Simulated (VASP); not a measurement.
# Li (Im-3m) in VASP: a series of runs

Li is run at these levels: PBE; tasks: single point, relaxation of volume and atoms at fixed shape.

All numbers are computed with VASP 6.6.1; they aren't measurements. Logs are shortened: lines on timing, memory, paths and dates and some standing lists are left out, and cuts for length are marked.

### Step 1. The cell of the first run

Symmetry: Im-3m, No. 229, cubic system. Conventional cell: a = 3.433 Å, b = 3.433 Å, c = 3.433 Å, α = 90.00°, β = 90.00°, γ = 90.00°. Li (site symmetry m-3m) has 14 Li at 2.97 to 3.43 Å within 3.9 Å.

### Step 2. Single point, PBE, collinear spin, zero start

Contents of INCAR:

```
PREC     = Accurate       # precision mode
ENCUT    = 520            # plane-wave cutoff, eV
EDIFF    = 1E-7           # SCF threshold, eV
ISMEAR   = 0              # smearing method
SIGMA    = 0.05           # smearing width, eV
LREAL    = F              # projectors in reciprocal space
LASPH    = T              # aspherical terms in the spheres
NELM     = 150            # most SCF steps
ALGO     = Normal         # electronic algorithm
ISIF     = 2              # what is computed and relaxed
LWAVE    = F              # write WAVECAR
LCHARG   = T              # write CHGCAR
ISPIN    = 2              # spin polarisation
MAGMOM   = 0 0            # initial moments
LORBIT   = 11             # projections on sites
GGA      = PE             # functional
LELF     = T              # ELF
LVHAR    = T            
NBANDS   = 14             # bands
```

Contents of KPOINTS:

```
Automatic mesh
0
Gamma
  12 12 12
```

Contents of POSCAR:

```
Li
1.0
    3.4333883515      0.0000000000      0.0000000000
    0.0000000000      3.4333883515      0.0000000000
    0.0000000000      0.0000000000      3.4333883515
Li
2
Direct
    0.0000000000      0.0000000000      0.0000000000
    0.5000000000      0.5000000000      0.5000000000
```

Potentials or basis: VASP PAW PBE potentials, release 64 (Li_sv).

Command:

```console
cat potpaw_PBE.64/Li_sv/POTCAR > POTCAR
mpirun -np 1 vasp_std > vasp.out
```

OUTCAR:

```text
PREC = Accurate
   ENCUT = 520
   EDIFF = 1E-7
   ISMEAR = 0
   LREAL = F
   LASPH = T
   NELM = 150
   ISIF = 2
   ISPIN = 2
   LORBIT = 11
   GGA = PE

 ion  position               nearest neighbor table
   1  0.000  0.000  0.000-
   2  0.500  0.500  0.500-

  LATTYP: Found a simple cubic cell.
 ALAT       =     3.4333883515

  Lattice vectors:

 A1 = (   3.4333883515,   0.0000000000,   0.0000000000)
 A2 = (   0.0000000000,   3.4333883515,   0.0000000000)
 A3 = (   0.0000000000,   0.0000000000,   3.4333883515)

Analysis of symmetry for initial positions (statically):
=====================================================================
 Subroutine PRICEL returns following result:

  LATTYP: Found a body centered cubic cell.
 ALAT       =     3.4333883515
[... 12 lines left out ...]
 Subroutine GETGRP returns: Found 48 space group operations
 (whereof 48 operations were pure point group operations)
 out of a pool of 48 trial point group operations.

The static configuration has the point symmetry O_h .

Analysis of symmetry for dynamics (positions and initial velocities):
=====================================================================
 Subroutine PRICEL returns following result:

  LATTYP: Found a body centered cubic cell.
 ALAT       =     3.4333883515
[... 12 lines left out ...]
 Subroutine GETGRP returns: Found 48 space group operations
 (whereof 48 operations were pure point group operations)
 out of a pool of 48 trial point group operations.

The dynamic configuration has the point symmetry O_h .

Analysis of structural, dynamic, and magnetic symmetry:
=====================================================================
 Subroutine PRICEL returns following result:

  LATTYP: Found a body centered cubic cell.
 ALAT       =     3.4333883515
[... 12 lines left out ...]
 Subroutine GETGRP returns: Found 48 space group operations
 (whereof 48 operations were pure point group operations)
 out of a pool of 48 trial point group operations.

The overall configuration has the point symmetry O_h .

 Subroutine INISYM returns: Found 48 space group operations
 (whereof 48 operations are pure point group operations),
 and found     2 'primitive' translations

----------------------------------------------------------------------------------------

                                     Primitive cell

  volume of cell :      20.2367

  direct lattice vectors                    reciprocal lattice vectors
     1.716694176  1.716694176 -1.716694176     0.291257469  0.291257469  0.000000000
    -1.716694176  1.716694176  1.716694176    -0.000000000  0.291257469  0.291257469
[... 136 lines left out ...]
 val. band max:        0.6007395683   @ k =   0.5000   0.2500   0.2500
 cond. band min:       0.6557062344   @ k =   0.4167   0.1667   0.0833
 fundamental gap:      0.0549666661
 Fermi energy:         0.6468254662

 spin component 1

 k-point     1 :       0.0000    0.0000    0.0000
  band No.  band energies     occupation
      1     -45.8953      1.00000
      2     -45.8621      1.00000
      3      -2.9328      1.00000
      4       6.1566      0.00000
      5       6.1566      0.00000
      6       6.1566      0.00000
      7       8.4107      0.00000
      8       8.4107      0.00000
      9      14.2539      0.00000
     10      15.2519      0.00000
     11      15.2519      0.00000
     12      15.2519      0.00000
     13      20.0265      0.00000
     14      20.0265      0.00000
[... 379 lines left out ...]
      3      -0.2871      1.00000
      4       1.0447      0.00000
      5       4.3261      0.00000
      6       5.8298      0.00000
      7       9.5117      0.00000
      8      11.1062      0.00000
      9      12.4607      0.00000
     10      12.7926      0.00000
     11      15.0219      0.00000
     12      16.5849      0.00000
     13      16.6306      0.00000
     14      17.3694      0.00000

 [... further k-points ...]

 spin component 2

 k-point     1 :       0.0000    0.0000    0.0000
  band No.  band energies     occupation
      1     -45.8953      1.00000
      2     -45.8621      1.00000
      3      -2.9328      1.00000
      4       6.1566      0.00000
      5       6.1566      0.00000
      6       6.1566      0.00000
      7       8.4107      0.00000
      8       8.4107      0.00000
      9      14.2539      0.00000
     10      15.2519      0.00000
     11      15.2519      0.00000
     12      15.2519      0.00000
     13      20.0265      0.00000
     14      20.0265      0.00000
[... 379 lines left out ...]
      3      -0.2871      1.00000
      4       1.0447      0.00000
      5       4.3261      0.00000
      6       5.8298      0.00000
      7       9.5117      0.00000
      8      11.1062      0.00000
      9      12.4607      0.00000
     10      12.7926      0.00000
     11      15.0219      0.00000
     12      16.5849      0.00000
     13      16.6306      0.00000
     14      17.3694      0.00000

 [... further k-points ...]

------------------------ aborting loop because EDIFF is reached ----------------------------------------

  FORCE on cell =-STRESS in cart. coord.  units (eV):
  Direction    XX          YY          ZZ          XY          YZ          ZX
  --------------------------------------------------------------------------------------
  -------------------------------------------------------------------------------------
  Total       -0.0069782     -0.0069782     -0.0069782      0.0000000      0.0000000      0.0000000
  in kB       -0.2762376     -0.2762376     -0.2762376      0.0000000      0.0000000      0.0000000
  external PRESSURE =      -0.2762376 kB  Pullay stress =       0.0000000 kB

 VOLUME and BASIS-vectors are now :
 -----------------------------------------------------------------------------
  energy-cutoff  :      520.00
  volume of cell :       40.47
      direct lattice vectors                 reciprocal lattice vectors
     3.433388352  0.000000000  0.000000000     0.291257469  0.000000000  0.000000000
     0.000000000  3.433388352  0.000000000     0.000000000  0.291257469  0.000000000
     0.000000000  0.000000000  3.433388352     0.000000000  0.000000000  0.291257469

 POSITION                                       TOTAL-FORCE (eV/Angst)
 -----------------------------------------------------------------------------------
      0.00000      0.00000      0.00000        -0.000000      0.000000     -0.000000
      1.71669      1.71669      1.71669         0.000000     -0.000000      0.000000
 -----------------------------------------------------------------------------------
    total drift:                                0.000000      0.000000      0.000000

  FREE ENERGIE OF THE ION-ELECTRON SYSTEM (eV)
  ---------------------------------------------------
  free  energy   TOTEN  =        -3.8071352135 eV

  energy  without entropy=       -3.8052875871  energy(sigma->0) =       -3.80621140

 total charge

# of ion       s       p       d       tot
------------------------------------------
    1        2.033   0.041   0.000   2.074
    2        2.033   0.041   0.000   2.074
--------------------------------------------------
tot          4.067   0.082   0.000   4.149

 magnetization (x)

# of ion       s       p       d       tot
------------------------------------------
    1       -0.000  -0.000   0.000  -0.000
    2       -0.000  -0.000   0.000  -0.000
--------------------------------------------------
tot         -0.000  -0.000   0.000  -0.000
```

OSZICAR:

```text
N       E                     dE             d eps       ncg     rms          rms(c)
DAV:   1     0.176920202000E+02    0.17692E+02   -0.21177E+03  4704   0.388E+02
DAV:   2    -0.198454084949E+01   -0.19677E+02   -0.19130E+02  6510   0.945E+01
DAV:   3    -0.376727167742E+01   -0.17827E+01   -0.17603E+01  7272   0.195E+01
DAV:   4    -0.380977500474E+01   -0.42503E-01   -0.42490E-01  5362   0.301E+00
DAV:   5    -0.381026892106E+01   -0.49392E-03   -0.49391E-03  6118   0.336E-01    0.294E-01
DAV:   6    -0.380812518525E+01    0.21437E-02   -0.67706E-04  7878   0.876E-02    0.167E-01
DAV:   7    -0.380713723547E+01    0.98795E-03   -0.11891E-03  8094   0.114E-01    0.383E-02
DAV:   8    -0.380713586800E+01    0.13675E-05   -0.22724E-05  5808   0.328E-02    0.410E-03
DAV:   9    -0.380713527998E+01    0.58801E-06   -0.96978E-07  6636   0.684E-03    0.580E-04
DAV:  10    -0.380713521353E+01    0.66454E-07   -0.20911E-08  4330   0.103E-03
   1 F= -.38071352E+01 E0= -.38062114E+01  d E =-.184763E-02  mag=    -0.0000
```

It took 30 s on 1 thread of Intel Xeon 6975P-C (Granite Rapids), shared host; peak memory 0.2 GiB.

Results:

```
Free energy                                           : -3.8071 eV
Band gap on the k mesh                                : zero (filled and empty bands overlap)
Net moment                                            : 0.00 μB per cell
Valence electrons inside the program's atomic spheres : Li 2.07
```

Caveat: the cutoff is under 1.25 times the usual one of these potentials, so pressure, stress and relaxed cells hold a basis-set (Pulay) error.

### Step 3. Relaxation of volume and atoms at fixed shape, PBE, collinear spin, zero start

This run uses another cell than the first one, of 21.62 Å³/atom.

Contents of INCAR:

```
SYSTEM = Li
PREC     = Accurate       ! precision mode
ENCUT    = 600            ! plane-wave cutoff, eV
EDIFF    = 1E-6           ! SCF threshold, eV
ISMEAR   = 0              ! smearing method
SIGMA    = 0.05           ! smearing width, eV
LREAL    = .FALSE.        ! projectors in reciprocal space
LASPH    = .TRUE.         ! aspherical terms in the spheres
NELM     = 150            ! most SCF steps
ALGO     = Normal         ! electronic algorithm
ISIF     = 8              ! what is computed and relaxed
LWAVE    = .FALSE.        ! write WAVECAR
LCHARG   = .FALSE.        ! write CHGCAR
ISPIN    = 2              ! spin polarisation
MAGMOM   = 0 0            ! initial moments
LORBIT   = 11             ! projections on sites
GGA      = PE             ! functional
IBRION   = 2              ! ionic algorithm
NSW      = 80             ! ionic steps
EDIFFG   = -0.03          ! ionic threshold
```

Contents of KPOINTS:

```
regular mesh
0
G
  12 12 12
  0 0 0
```

Contents of POSCAR:

```
Li
1.0
    3.5100000000      0.0000000000      0.0000000000
    0.0000000000      3.5100000000      0.0000000000
    0.0000000000      0.0000000000      3.5100000000
Li
2
Direct
    0.0000000000      0.0000000000      0.0000000000
    0.5000000000      0.5000000000      0.5000000000
```

Potentials or basis: VASP PAW PBE potentials, release 64 (Li_sv).

Command:

```console
cat potpaw_PBE.64/Li_sv/POTCAR > POTCAR
mpirun -np 1 vasp_std > vasp.out
```

It took 37 s on 1 thread of Intel Xeon 6975P-C (Granite Rapids), shared host; peak memory 0.19 GiB.

Results (log left out):

* Free energy: -3.8093 eV
* Relaxed volume: 20.29 Å³/atom
* Relaxed cell: a = 3.436 Å, b = 3.436 Å, c = 3.436 Å, α = 90.00°, β = 90.00°, γ = 90.00°
* Space group after relaxing (to 0.1 Å): Im-3m (No. 229)
* Energy gained by relaxing: 4.5 meV/atom
* Ionic steps: 3
* Pressure after relaxing: -0.1 GPa
* Band gap on the k mesh: zero (filled and empty bands overlap)
* Net moment: 0.00 μB per cell
* Valence electrons inside the program's atomic spheres: Li 2.07

Step by step:
| step | energy change (eV) | largest force (eV/Å) | pressure (GPa) | volume (Å³) |
| --- | --- | --- | --- | --- |
| 1 | 0.0000 | 0.0000 | -0.89 | 43.24 |
| 2 | -0.0037 | 0.0000 | -0.71 | 42.50 |
| 3 | -0.0090 | 0.0000 | -0.15 | 40.58 |

Final structure:
```cif
data_structure
_symmetry_space_group_name_H-M 'P 1'
_symmetry_Int_Tables_number 1
_cell_length_a 3.4365
_cell_length_b 3.4365
_cell_length_c 3.4365
_cell_angle_alpha 90.000
_cell_angle_beta 90.000
_cell_angle_gamma 90.000
_cell_volume 40.58
loop_
_atom_site_label
_atom_site_type_symbol
_atom_site_fract_x
_atom_site_fract_y
_atom_site_fract_z
_atom_site_occupancy
Li1 Li 0.00000 0.00000 0.00000 1
Li2 Li 0.50000 0.50000 0.50000 1
```

Levels at points of the mesh, in eV from the Fermi level:
Spin up:
| k point | band 1 | band 2 | band 3 | band 4 | band 5 | band 6 |
| --- | --- | --- | --- | --- | --- | --- |
| (0.00, 0.00, 0.00) | -46.54 | -46.51 | -3.58 | 5.50 | 5.50 | 5.50 |
| (0.50, 0.00, 0.00) | -46.52 | -46.52 | -1.16 | -1.16 | 8.52 | 8.52 |
| (0.50, 0.50, 0.00) | -46.52 | -46.52 | 0.23 | 0.23 | 3.24 | 3.24 |
| (0.50, 0.50, 0.50) | -46.52 | -46.52 | 3.36 | 3.36 | 3.36 | 3.36 |
Spin down:
```
           k point  band 1  band 2  band 3  band 4  band 5  band 6  band 7
(0.00, 0.00, 0.00)  -46.54  -46.51   -3.58    5.50    5.50    5.50    7.75
(0.50, 0.00, 0.00)  -46.52  -46.52   -1.16   -1.16    8.52    8.52    8.52
(0.50, 0.50, 0.00)  -46.52  -46.52    0.23    0.23    3.24    3.24   10.34
(0.50, 0.50, 0.50)  -46.52  -46.52    3.36    3.36    3.36    3.36    3.36
```

Caveat: the cutoff is under 1.25 times the usual one of these potentials, so pressure, stress and relaxed cells hold a basis-set (Pulay) error.

The gap in the log of VASP goes by the Fermi energy; the results here count the filled bands.